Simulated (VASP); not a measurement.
# SiGe (R-3m) in VASP: single point with PBE

Aim: the single point of SiGe with PBE.

Program: VASP 6.6.1. These are calculated values, not measurements. Logs are shortened: lines on timing, memory, paths and dates and some standing lists are left out, and cuts for length are marked.

**1. The cell of the first run**

The structure is trigonal, space group R-3m (No. 166). The conventional cell has a = 3.925 Å, b = 3.925 Å, c = 19.232 Å, α = 90.00°, β = 90.00°, γ = 120.00°. Si (site symmetry 3m) has 3 Si at 2.39 Å and 1 Ge at 2.40 Å within 3.2 Å. Ge (site symmetry 3m) has 1 Si at 2.40 Å and 3 Ge at 2.42 Å within 3.2 Å.

**2. Single point, PBE, non-collinear spin, zero start, spin-orbit coupling**

Contents of INCAR:

```
SYSTEM = SiGe
PREC = Accurate
ENCUT = 500
EDIFF = 1E-6
ISMEAR = -1
SIGMA = 0.02
LREAL = .FALSE.
LASPH = .TRUE.
NELM = 200
ALGO = Normal
ISIF = 2
LWAVE = .FALSE.
LCHARG = .FALSE.
MAGMOM = 0 0 0 0 0 0 0 0 0 0 0 0
LORBIT = 11
LSORBIT = .TRUE.
GGA_COMPAT = .FALSE.
LORBMOM = .TRUE.
GGA = PE
NBANDS = 50
```

Contents of KPOINTS:

```
regular mesh
0
G
  6 6 6
  0 0 0
```

Contents of POSCAR:

```
SiGe
1.0
    1.9627184944      1.1331760511      6.4105976080
   -1.9627184944      1.1331760511      6.4105976080
    0.0000000000     -2.2663521022      6.4105976080
Si Ge
2 2
Direct
    0.1861189418      0.1861189418      0.1861189418
    0.8138810582      0.8138810582      0.8138810582
    0.6889769731      0.6889769731      0.6889769731
    0.3110230269      0.3110230269      0.3110230269
```

Potentials or basis: VASP PAW PBE potentials, release 64 (Si, Ge_d).

Run with:

```console
cat potpaw_PBE.64/Si/POTCAR potpaw_PBE.64/Ge_d/POTCAR > POTCAR
mpirun -np 1 vasp_ncl > vasp.out
```

OUTCAR:

```text
SYSTEM = SiGe
   PREC = Accurate
   ENCUT = 500
   EDIFF = 1E-6
   ISMEAR = -1
   LREAL = .FALSE.
   LASPH = .TRUE.
   NELM = 200
   ISIF = 2
   LORBIT = 11
   LSORBIT = .TRUE.
   GGA = PE

 ion  position               nearest neighbor table
   1  0.186  0.186  0.186-   2 2.39   2 2.39   2 2.39   4 2.40
   2  0.814  0.814  0.814-   1 2.39   1 2.39   1 2.39   3 2.40
   3  0.689  0.689  0.689-   2 2.40   4 2.42   4 2.42   4 2.42
   4  0.311  0.311  0.311-   1 2.40   3 2.42   3 2.42   3 2.42

  LATTYP: Found a trigonal (rhomboedric) cell.
 ALAT       =     6.7994200887
 COS(alpha) =     0.8333511668

  Lattice vectors:

 A1 = (   1.9627184944,   1.1331760511,   6.4105976080)
 A2 = (  -1.9627184944,   1.1331760511,   6.4105976080)
 A3 = (   0.0000000000,  -2.2663521022,   6.4105976080)

Analysis of symmetry for initial positions (statically):
=====================================================================
 Subroutine PRICEL returns:
 Original cell was already a primitive cell.

 Routine SETGRP: Setting up the symmetry group for a
 trigonal (rhombohedral) supercell.

 Subroutine GETGRP returns: Found 12 space group operations
 (whereof 12 operations were pure point group operations)
 out of a pool of 12 trial point group operations.

The static configuration has the point symmetry D_3d.

Analysis of symmetry for dynamics (positions and initial velocities):
=====================================================================
 Subroutine PRICEL returns:
 Original cell was already a primitive cell.

 Routine SETGRP: Setting up the symmetry group for a
 trigonal (rhombohedral) supercell.

 Subroutine GETGRP returns: Found 12 space group operations
 (whereof 12 operations were pure point group operations)
 out of a pool of 12 trial point group operations.

The dynamic configuration has the point symmetry D_3d.

Analysis of structural, dynamic, and magnetic symmetry:
=====================================================================
 Subroutine PRICEL returns:
 Original cell was already a primitive cell.

 Routine SETGRP: Setting up the symmetry group for a
 trigonal (rhombohedral) supercell.

 Subroutine GETGRP returns: Found 12 space group operations
 (whereof 12 operations were pure point group operations)
 out of a pool of 12 trial point group operations.

The overall configuration has the point symmetry D_3d.

 Subroutine INISYM returns: Found 12 space group operations
 (whereof 12 operations are pure point group operations),
 and found     1 'primitive' translations

----------------------------------------------------------------------------------------

                                     Primitive cell

  volume of cell :      85.5471

  direct lattice vectors                    reciprocal lattice vectors
     1.962718494  1.133176051  6.410597608     0.254748708  0.147079235  0.051997232
    -1.962718494  1.133176051  6.410597608    -0.254748708  0.147079235  0.051997232
     0.000000000 -2.266352102  6.410597608     0.000000000 -0.294158470  0.051997232

  length of vectors
     6.799420089  6.799420089  6.799420089     0.298718794  0.298718794  0.298718794

  position of ions in fractional coordinates (direct lattice)
     0.186118942  0.186118942  0.186118942
     0.813881058  0.813881058  0.813881058
     0.688976973  0.688976973  0.688976973
     0.311023027  0.311023027  0.311023027

  ion indices of the primitive-cell ions
   primitive index   ion index
                 1           1
                 2           2
                 3           3
                 4           4

----------------------------------------------------------------------------------------

 KPOINTS: regular mesh

Automatic generation of k-mesh.
 Grid dimensions read from file:
 generate k-points for:    6    6    6

[... 110 lines left out ...]
  ext. energy  EPLUGINS =         0.00000000
  ---------------------------------------------------
  free energy    TOTEN  =       -19.76886149 eV

  energy without entropy =      -19.76886135  energy(sigma->0) =      -19.76886142

 E-fermi :   5.7545     XC(G=0):  -9.6737

 val. band max:        5.5446992913   @ k =   0.0000   0.0000   0.0000
 cond. band min:       5.9804992378   @ k =   0.0000   0.0000   0.0000
 fundamental gap:      0.4357999465
 Fermi energy:         5.7544657711

 k-point     1 :       0.0000    0.0000    0.0000
  band No.  band energies     occupation
      1     -19.4035      1.00000
      2     -19.4035      1.00000
      3     -19.3653      1.00000
      4     -19.3653      1.00000
      5     -19.3352      1.00000
      6     -19.3352      1.00000
[... 1213 lines left out ...]
     47      11.4653      0.00000
     48      11.4653      0.00000

 [... further k-points ...]

 [bands above 48 left out]

------------------------ aborting loop because EDIFF is reached ----------------------------------------

  FORCE on cell =-STRESS in cart. coord.  units (eV):
  Direction    XX          YY          ZZ          XY          YZ          ZX
  --------------------------------------------------------------------------------------
  -------------------------------------------------------------------------------------
  Total        1.1591594      1.1591594      1.0671275      0.0000000      0.0000000      0.0000000
  in kB       21.7094382     21.7094382     19.9858083      0.0000000      0.0000000      0.0000000
  external PRESSURE =      21.1348949 kB  Pullay stress =       0.0000000 kB

 VOLUME and BASIS-vectors are now :
 -----------------------------------------------------------------------------
  energy-cutoff  :      500.00
  volume of cell :       85.55
      direct lattice vectors                 reciprocal lattice vectors
     1.962718494  1.133176051  6.410597608     0.254748708  0.147079235  0.051997232
    -1.962718494  1.133176051  6.410597608    -0.254748708  0.147079235  0.051997232
     0.000000000 -2.266352102  6.410597608     0.000000000 -0.294158470  0.051997232

 POSITION                                       TOTAL-FORCE (eV/Angst)
 -----------------------------------------------------------------------------------
      0.00000      0.00000      3.57940         0.000000     -0.000000     -0.074058
      0.00000      0.00000     15.65239         0.000000      0.000000      0.074058
      0.00000      0.00000     13.25026         0.000000     -0.000000      0.068448
      0.00000      0.00000      5.98153         0.000000     -0.000000     -0.068448
 -----------------------------------------------------------------------------------
    total drift:                               -0.000000     -0.000000     -0.000000

  FREE ENERGIE OF THE ION-ELECTRON SYSTEM (eV)
  ---------------------------------------------------
  free  energy   TOTEN  =       -19.7688614862 eV

  energy  without entropy=      -19.7688613547  energy(sigma->0) =      -19.76886142

 orbital moment (x)

 # of ion     p       d       tot
 ----------------------------------------
  1        -0.000   0.000  -0.000
  2        -0.000   0.000  -0.000
  3        -0.000   0.000   0.000
  4        -0.000   0.000   0.000
 ----------------------------------------
           -0.000   0.000  -0.000

 orbital moment (y)

 # of ion     p       d       tot
 ----------------------------------------
  1        -0.000   0.000  -0.000
  2        -0.000   0.000  -0.000
  3         0.000   0.000   0.000
  4        -0.000   0.000  -0.000
 ----------------------------------------
           -0.000   0.000  -0.000

 orbital moment (z)

 # of ion     p       d       tot
 ----------------------------------------
  1         0.000   0.000   0.000
  2         0.000   0.000   0.000
  3         0.000   0.000   0.000
  4         0.000   0.000   0.000
 ----------------------------------------
            0.000   0.000   0.000

 Spin-Orbit-Coupling matrix elements

 Ion:    1  E_soc:     -0.0003380
 l=   1
     0.0000000    -0.0000587    -0.0000516
    -0.0000587     0.0000000    -0.0000587
    -0.0000516    -0.0000587     0.0000000
 l=   2
     0.0000000     0.0000000     0.0000000     0.0000000     0.0000000
     0.0000000     0.0000000     0.0000000     0.0000000     0.0000000
     0.0000000     0.0000000     0.0000000     0.0000000     0.0000000
     0.0000000     0.0000000     0.0000000     0.0000000     0.0000000
     0.0000000     0.0000000     0.0000000     0.0000000     0.0000000
 l=   3
     0.0000000     0.0000000     0.0000000     0.0000000     0.0000000     0.0000000     0.0000000
     0.0000000     0.0000000     0.0000000     0.0000000     0.0000000     0.0000000     0.0000000
     0.0000000     0.0000000     0.0000000     0.0000000     0.0000000     0.0000000     0.0000000
     0.0000000     0.0000000     0.0000000     0.0000000     0.0000000     0.0000000     0.0000000
[... 49 lines left out ...]
 l=   2
     0.0000000    -0.0001904     0.0000000    -0.0001904    -0.0007632
    -0.0001904     0.0000000    -0.0005774    -0.0001887    -0.0001904
     0.0000000    -0.0005774     0.0000000    -0.0005774     0.0000000
    -0.0001904    -0.0001887    -0.0005774     0.0000000    -0.0001904
    -0.0007632    -0.0001904     0.0000000    -0.0001904     0.0000000
 l=   3
     0.0000000     0.0000000     0.0000000     0.0000000     0.0000000     0.0000000     0.0000000
     0.0000000     0.0000000     0.0000000     0.0000000     0.0000000     0.0000000     0.0000000
     0.0000000     0.0000000     0.0000000     0.0000000     0.0000000     0.0000000     0.0000000
     0.0000000     0.0000000     0.0000000     0.0000000     0.0000000     0.0000000     0.0000000
     0.0000000     0.0000000     0.0000000     0.0000000     0.0000000     0.0000000     0.0000000
     0.0000000     0.0000000     0.0000000     0.0000000     0.0000000     0.0000000     0.0000000
     0.0000000     0.0000000     0.0000000     0.0000000     0.0000000     0.0000000     0.0000000

 total charge

# of ion       s       p       d       tot
------------------------------------------
    1        0.752   0.908   0.000   1.660
    2        0.752   0.908   0.000   1.660
    3        1.119   1.316  10.029  12.464
    4        1.119   1.316  10.029  12.464
--------------------------------------------------
tot          3.743   4.448  20.058  28.249

 magnetization (x)

# of ion       s       p       d       tot
------------------------------------------
    1        0.000   0.000   0.000   0.000
    2        0.000   0.000   0.000   0.000
    3        0.000  -0.000   0.000  -0.000
    4        0.000  -0.000   0.000  -0.000
--------------------------------------------------
tot          0.000  -0.000   0.000  -0.000

 magnetization (y)

# of ion       s       p       d       tot
------------------------------------------
    1        0.000   0.000   0.000   0.000
    2        0.000   0.000   0.000   0.000
    3        0.000   0.000   0.000   0.000
    4        0.000   0.000   0.000   0.000
--------------------------------------------------
tot          0.000   0.000   0.000   0.000

 magnetization (z)

# of ion       s       p       d       tot
------------------------------------------
    1        0.000   0.000   0.000   0.000
    2        0.000   0.000   0.000   0.000
    3        0.000   0.000   0.000   0.000
    4        0.000   0.000   0.000   0.000
--------------------------------------------------
tot          0.000   0.000   0.000   0.000
```

It took 13 min on 1 thread of Intel Xeon Platinum 8375C at 2.90GHz (Ice Lake), shared host; peak memory 0.91 GiB.

Results:

```yaml
Free_energy: -19.7689 eV
Pressure: 2.1 GPa
Largest_force: 0.074 eV/Å
Net_moment: 0.00 μB per cell
Valence_electrons_inside_the_program's_atomic_spheres: Si 1.66; Ge 12.46
```

Forces in eV/Å, atoms in the order of the input:
```
Si   0.000  0.000 -0.074
Si   0.000  0.000  0.074
Ge   0.000  0.000  0.068
Ge   0.000  0.000 -0.068
```

Stress tensor (GPa, compression positive):
```
2.17 0.00 0.00
0.00 2.17 0.00
0.00 0.00 2.00
```

Moments on the atoms (μB; x, y, z):
```
Si  0.00 0.00 0.00
Si  0.00 0.00 0.00
Ge  0.00 0.00 0.00
Ge  0.00 0.00 0.00
```
